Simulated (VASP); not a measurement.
# CoSi (P2_13) in VASP: notebook

CoSi is run at these levels: PBEsol; tasks: single point, relaxation of cell and atoms.

Everything below comes from runs of VASP 6.6.1. Logs are shortened: lines on timing, memory, paths and dates and some standing lists are left out, and cuts for length are marked.

**1. The cell of the first run**

It takes space group P2_13 (No. 198, cubic). Conventional cell: a = 4.388 Å, b = 4.388 Å, c = 4.388 Å, α = 90.00°, β = 90.00°, γ = 90.00°. Within 3.0 Å of Co (site symmetry 3) lie 7 Si at 2.30 to 2.41 Å and 6 Co at 2.70 Å. Within 3.0 Å of Si (site symmetry 3) lie 7 Co at 2.30 to 2.41 Å and 6 Si at 2.72 Å.

**2. Single point, PBEsol**

INCAR reads:

```
SYSTEM = CoSi
  ALGO = Normal
  EDIFF = 1E-7
  ENCUT = 520
  GGA = PS
  ISIF = 2
  ISMEAR = -1
  LASPH = .TRUE.
  LCHARG = .FALSE.
  LREAL = .FALSE.
  LWAVE = .FALSE.
  NBANDS = 36
  NELM = 80
  PREC = Accurate
  SIGMA = 0.15
```

KPOINTS reads:

```
k-points
0
G
  8 8 8
  0 0 0
```

POSCAR reads:

```
CoSi
1.0
    4.3878958441      0.0000000000      0.0000000000
    0.0000000000      4.3878958441      0.0000000000
    0.0000000000      0.0000000000      4.3878958441
Co Si
4 4
Direct
    0.1453757200      0.1453757200      0.1453757200
    0.3546242800      0.8546242800      0.6453757200
    0.6453757200      0.3546242800      0.8546242800
    0.8546242800      0.6453757200      0.3546242800
    0.8432734664      0.8432734664      0.8432734664
    0.6567265336      0.1567265336      0.3432734664
    0.3432734664      0.6567265336      0.1567265336
    0.1567265336      0.3432734664      0.6567265336
```

Potentials or basis: VASP PAW PBE potentials, release 64 (Co, Si).

Command:

```
> cat potpaw_PBE.64/Co/POTCAR potpaw_PBE.64/Si/POTCAR > POTCAR
> mpirun -np 1 vasp_std > vasp.out
```

OUTCAR:

```text
SYSTEM = CoSi
   EDIFF = 1E-7
   ENCUT = 520
   GGA = PS
   ISIF = 2
   ISMEAR = -1
   LASPH = .TRUE.
   LREAL = .FALSE.
   NELM = 80
   PREC = Accurate

 ion  position               nearest neighbor table
   1  0.145  0.145  0.145-   5 2.30   6 2.31   7 2.31   8 2.31   7 2.41   8 2.41   6 2.41   3 2.70
                             4 2.70   2 2.70   2 2.70   4 2.70   3 2.70
   2  0.355  0.855  0.645-   6 2.30   5 2.31   7 2.31   8 2.31   7 2.41   8 2.41   5 2.41   1 2.70
                             1 2.70   3 2.70   3 2.70   4 2.70   4 2.70
   3  0.645  0.355  0.855-   7 2.30   6 2.31   5 2.31   8 2.31   8 2.41   6 2.41   5 2.41   1 2.70
                             4 2.70   2 2.70   2 2.70   4 2.70   1 2.70
   4  0.855  0.645  0.355-   8 2.30   6 2.31   7 2.31   5 2.31   6 2.41   5 2.41   7 2.41   1 2.70
                             3 2.70   2 2.70   1 2.70   2 2.70   3 2.70
   5  0.843  0.843  0.843-   1 2.30   2 2.31   3 2.31   4 2.31   3 2.41   4 2.41   2 2.41   6 2.72
                             7 2.72   8 2.72   6 2.72   8 2.72   7 2.72
   6  0.657  0.157  0.343-   2 2.30   1 2.31   3 2.31   4 2.31   3 2.41   4 2.41   1 2.41   8 2.72
                             5 2.72   5 2.72   7 2.72   7 2.72   8 2.72
   7  0.343  0.657  0.157-   3 2.30   2 2.31   1 2.31   4 2.31   4 2.41   2 2.41   1 2.41   8 2.72
                             5 2.72   8 2.72   6 2.72   6 2.72   5 2.72
   8  0.157  0.343  0.657-   4 2.30   2 2.31   3 2.31   1 2.31   2 2.41   1 2.41   3 2.41   7 2.72
                             5 2.72   7 2.72   5 2.72   6 2.72   6 2.72

  LATTYP: Found a simple cubic cell.
 ALAT       =     4.3878958441

  Lattice vectors:

 A1 = (   4.3878958441,   0.0000000000,   0.0000000000)
 A2 = (   0.0000000000,   4.3878958441,   0.0000000000)
 A3 = (   0.0000000000,   0.0000000000,   4.3878958441)

Analysis of symmetry for initial positions (statically):
=====================================================================
 Subroutine PRICEL returns:
 Original cell was already a primitive cell.

 Routine SETGRP: Setting up the symmetry group for a
 simple cubic supercell.

 Subroutine GETGRP returns: Found 12 space group operations
 (whereof  3 operations were pure point group operations)
 out of a pool of 48 trial point group operations.

The static configuration has the point symmetry C_3 .
 The point group associated with its full space group is T   .

Analysis of symmetry for dynamics (positions and initial velocities):
=====================================================================
 Subroutine PRICEL returns:
 Original cell was already a primitive cell.

 Routine SETGRP: Setting up the symmetry group for a
 simple cubic supercell.

 Subroutine GETGRP returns: Found 12 space group operations
 (whereof  3 operations were pure point group operations)
 out of a pool of 48 trial point group operations.

The dynamic configuration has the point symmetry C_3 .
 The point group associated with its full space group is T   .

 Subroutine INISYM returns: Found 12 space group operations
 (whereof  3 operations are pure point group operations),
 and found     1 'primitive' translations

----------------------------------------------------------------------------------------

                                     Primitive cell

  volume of cell :      84.4829

  direct lattice vectors                    reciprocal lattice vectors
     4.387895844  0.000000000  0.000000000     0.227899667  0.000000000  0.000000000
     0.000000000  4.387895844  0.000000000     0.000000000  0.227899667  0.000000000
     0.000000000  0.000000000  4.387895844     0.000000000  0.000000000  0.227899667

  length of vectors
     4.387895844  4.387895844  4.387895844     0.227899667  0.227899667  0.227899667

  position of ions in fractional coordinates (direct lattice)
     0.145375720  0.145375720  0.145375720
     0.354624280  0.854624280  0.645375720
     0.645375720  0.354624280  0.854624280
     0.854624280  0.645375720  0.354624280
     0.843273466  0.843273466  0.843273466
     0.656726534  0.156726534  0.343273466
     0.343273466  0.656726534  0.156726534
     0.156726534  0.343273466  0.656726534

  ion indices of the primitive-cell ions
   primitive index   ion index
                 1           1
                 2           2
                 3           3
                 4           4
                 5           5
                 6           6
                 7           7
                 8           8

----------------------------------------------------------------------------------------

 KPOINTS: k-points

Automatic generation of k-mesh.
 Grid dimensions read from file:
 generate k-points for:    8    8    8

 Generating k-lattice:

  Cartesian coordinates                     Fractional coordinates (reciprocal lattice)
     0.028487458  0.000000000  0.000000000     0.125000000  0.000000000  0.000000000
     0.000000000  0.028487458  0.000000000     0.000000000  0.125000000  0.000000000
     0.000000000  0.000000000  0.028487458     0.000000000  0.000000000  0.125000000

  Length of vectors
     0.028487458  0.028487458  0.028487458

  Shift w.r.t. Gamma in fractional coordinates (k-lattice)
     0.000000000  0.000000000  0.000000000

 Subroutine IBZKPT returns following result:
 ===========================================

 Found     45 irreducible k-points:

 Following reciprocal coordinates:
            Coordinates               Weight
  0.000000  0.000000  0.000000      1.000000
  0.125000  0.000000  0.000000      6.000000
  0.250000  0.000000  0.000000      6.000000
  0.375000  0.000000  0.000000      6.000000
  0.500000  0.000000  0.000000      3.000000
  0.125000  0.125000  0.000000     12.000000
[... 16 lines left out ...]
  0.250000  0.125000  0.125000     24.000000
  0.375000  0.125000  0.125000     24.000000
 [... further k-points ...]
   k-points           NKPTS =     45   k-points in BZ     NKDIM =     45   number of bands    NBANDS=     36
   number of dos      NEDOS =    301   number of ions     NIONS =      8
   total plane-waves  NPLWV =  46656
   dimension x,y,z NGX =    36 NGY =   36 NGZ =   36
   dimension x,y,z NGXF=    72 NGYF=   72 NGZF=   72
   ions per type =               4   4
   NGX,Y,Z   is equivalent  to a cutoff of  13.64, 13.64, 13.64 a.u.
   NGXF,Y,Z  is equivalent  to a cutoff of  27.28, 27.28, 27.28 a.u.
 SYSTEM =  CoSi
   PREC   = accura    normal or accurate (medium, high low for compatibility)
   ISTART =      0    job   : 0-new  1-cont  2-samecut
   ICHARG =      2    charge: 1-file 2-atom 10-const
   ISPIN  =      1    spin polarized calculation?
   LNONCOLLINEAR =      F non collinear calculations
   LSORBIT =      F    spin-orbit coupling
   LASPH  =      T    aspherical Exc in radial PAW
   ENCUT  =  520.0 eV  38.22 Ry    6.18 a.u.   8.16  8.16  8.16*2*pi/ulx,y,z
   NELM   =     80;   NELMIN=  2; NELMDL= -5     # of ELM steps
   EDIFF  = 0.1E-06   stopping-criterion for ELM
   LREAL  =      F    real-space projection
   EDIFFG = 0.1E-05   stopping-criterion for IOM
   NSW    =      0    number of steps for IOM
   IBRION =     -1    ionic relax: 0-MD 1-quasi-New 2-CG
   NFREE  =      0    steps in history (QN), initial steepest desc. (CG)
   ISIF   =      2    stress and relaxation
   ISYM   =      2    0-nonsym 1-usesym 2-fastsym
   POTIM  = 0.5000    time-step for ionic-motion
   TEBEG  =    0.0;   TEEND  =   0.0 temperature during run
   PSTRESS=    0.0 pullay stress
   NELECT =      52.0000    total number of electrons
   NUPDOWN=      -1.0000    fix difference up-down
   EMIN   =  10.00;   EMAX   =-10.00  energy-range for DOS
   EFERMI =   0.00;   METHOD = LEGACY
   ISMEAR =    -1;   SIGMA  =   0.15  broadening in eV -4-tet -1-fermi 0-gaus
   EFERMI_NEDOS =   21; number of points for ismear=-14 and -15
   IALGO  =     38    algorithm
   IMIX   =      4    mixing-type and parameters
     AMIX     =   0.40;   BMIX     =  1.00
     AMIX_MAG =   1.60;   BMIX_MAG =  1.00
  volume/ion in A,a.u.               =      10.56        71.26
  Fermi-wavevector in a.u.,A,eV,Ry     =   1.392578  2.631591 26.385430  1.939274
  Thomas-Fermi vector in A             =   2.516308
   LORBIT       =      0    0 simple, 1 ext, 2 COOP (PROOUT), +10 PAW based schemes
   GGA     = PS    functional components
   LHFCALC =     F    Hartree Fock is set to
   AEXX    =    0.0000 exact exchange contribution
   IVDW    =     0    specifies the selected vdW correction
   LEPSILON=     F    determine dielectric tensor
   LRPA    =     F    only Hartree local field effects (RPA)
 non-spin polarized calculation
  energy-cutoff  :      520.00
  volume of cell :       84.48
 maximum number of plane-waves:      2301
 NGX is ok and might be reduce to    36
   NGX = 17   NGY = 17   NGZ = 17

 number of electron      51.9999988 magnetization

 Free energy of the ion-electron system (eV)
  ---------------------------------------------------
  ext. energy  EPLUGINS =         0.00000000
  ---------------------------------------------------
  free energy    TOTEN  =       -59.90436415 eV

  energy without entropy =      -59.70017938  energy(sigma->0) =      -59.80227177

 E-fermi :  12.5899     XC(G=0): -13.1221

 val. band max:       12.4457769255   @ k =   0.5000   0.5000   0.3750
 cond. band min:      12.5906424197   @ k =   0.3750   0.3750   0.3750
 fundamental gap:      0.1448654942
 Fermi energy:        12.5899301151

 k-point     1 :       0.0000    0.0000    0.0000
  band No.  band energies     occupation
      1      -1.4644      2.00000
      2       4.1441      2.00000
      3       4.1441      2.00000
      4       4.1441      2.00000
      5       6.8195      2.00000
      6       6.8195      2.00000
[... 28 lines left out ...]
     35      16.1460      0.00000
     36      17.3898      0.00000

 k-point     2 :       0.1250    0.0000    0.0000
  band No.  band energies     occupation
      1      -1.3452      2.00000
      2       3.3400      2.00000
      3       4.2187      2.00000
      4       4.7203      2.00000
      5       6.3782      2.00000
      6       6.8907      2.00000
[... 28 lines left out ...]
     35      16.5916      0.00000
     36      17.8562      0.00000

 k-point     3 :       0.2500    0.0000    0.0000
  band No.  band energies     occupation
      1      -0.9912      2.00000
      2       2.3398      2.00000
      3       4.4364      2.00000
      4       5.1839      2.00000
      5       6.1692      2.00000
      6       7.0451      2.00000
[... 28 lines left out ...]
     35      17.2568      0.00000
     36      17.9897      0.00000

 k-point     4 :       0.3750    0.0000    0.0000
  band No.  band energies     occupation
      1      -0.4139      2.00000
      2       1.3061      2.00000
      3       4.7763      2.00000
      4       5.4446      2.00000
      5       6.1500      2.00000
      6       6.9882      2.00000
[... 28 lines left out ...]
     35      17.3595      0.00000
     36      18.2041      0.00000

 k-point     5 :       0.5000    0.0000    0.0000
  band No.  band energies     occupation
      1       0.3648      2.00000
      2       0.3648      2.00000
      3       5.1818      2.00000
      4       5.1818      2.00000
      5       6.5455      2.00000
      6       6.5455      2.00000
[... 655 lines left out ...]
 k-point    22 :       0.1250    0.1250    0.1250
  band No.  band energies     occupation
      1      -1.1085      2.00000
      2       3.0954      2.00000
      3       3.7526      2.00000
      4       4.9474      2.00000
      5       6.3743      2.00000
      6       7.0772      2.00000
[... 28 lines left out ...]
     35      17.3309      0.00000
     36      17.3986      0.00000

 k-point    23 :       0.2500    0.1250    0.1250
  band No.  band energies     occupation
      1      -0.7581      2.00000
      2       2.4492      2.00000
      3       3.7990      2.00000
      4       5.0675      2.00000
      5       6.2294      2.00000
      6       6.9115      2.00000
[... 28 lines left out ...]
     35      17.0991      0.00000
     36      17.6822      0.00000

 k-point    24 :       0.3750    0.1250    0.1250
  band No.  band energies     occupation
      1      -0.1875      2.00000
      2       1.4941      2.00000
      3       4.1673      2.00000
      4       5.1331      2.00000
      5       5.9247      2.00000
      6       6.6843      2.00000
[... 28 lines left out ...]
     35      17.3920      0.00000
     36      18.2779      0.00000

 [... further k-points ...]
[... 5 lines left out ...]
  --------------------------------------------------------------------------------------
  -------------------------------------------------------------------------------------
  Total        0.1128134      0.1128134      0.1128134      0.0000000      0.0000000      0.0000000
  in kB        2.1394502      2.1394502      2.1394502      0.0000000      0.0000000      0.0000000
  external PRESSURE =       2.1394502 kB  Pullay stress =       0.0000000 kB

 VOLUME and BASIS-vectors are now :
 -----------------------------------------------------------------------------
  energy-cutoff  :      520.00
  volume of cell :       84.48
      direct lattice vectors                 reciprocal lattice vectors
     4.387895844  0.000000000  0.000000000     0.227899667  0.000000000  0.000000000
     0.000000000  4.387895844  0.000000000     0.000000000  0.227899667  0.000000000
     0.000000000  0.000000000  4.387895844     0.000000000  0.000000000  0.227899667

 POSITION                                       TOTAL-FORCE (eV/Angst)
 -----------------------------------------------------------------------------------
      0.63789      0.63789      0.63789         0.005102      0.005102      0.005102
      1.55605      3.75000      2.83184        -0.005102     -0.005102      0.005102
      2.83184      1.55605      3.75000         0.005102     -0.005102     -0.005102
      3.75000      2.83184      1.55605        -0.005102      0.005102     -0.005102
      3.70020      3.70020      3.70020         0.002091      0.002091      0.002091
      2.88165      0.68770      1.50625        -0.002091     -0.002091      0.002091
      1.50625      2.88165      0.68770         0.002091     -0.002091     -0.002091
      0.68770      1.50625      2.88165        -0.002091      0.002091     -0.002091
 -----------------------------------------------------------------------------------
    total drift:                                0.000000      0.000000      0.000000

  FREE ENERGIE OF THE ION-ELECTRON SYSTEM (eV)
  ---------------------------------------------------
  free  energy   TOTEN  =       -59.9043641550 eV

  energy  without entropy=      -59.7001793781  energy(sigma->0) =      -59.80227177
```

It took 59 s on 1 thread of Intel Xeon 6975P-C (Granite Rapids), shared host; peak memory 0.26 GiB.

Results:

* Free energy: -59.9044 eV
* Pressure: 0.2 GPa
* Largest force: 0.009 eV/Å
* Band gap on the k mesh: zero (bands 26 and 27 overlap by 0.22 eV)

Forces on the atoms (eV/Å):
```
Co   0.005  0.005  0.005
Co  -0.005 -0.005  0.005
Co   0.005 -0.005 -0.005
Co  -0.005  0.005 -0.005
Si   0.002  0.002  0.002
Si  -0.002 -0.002  0.002
Si   0.002 -0.002 -0.002
Si  -0.002  0.002 -0.002
```

Caveat: the PAW data sets were made with another functional, which shifts forces and pressure a little; the run has no spin polarisation. Spin polarisation is off, so any magnetic state and its effect on volume and gap are missing.

[end of part 1 of 2]
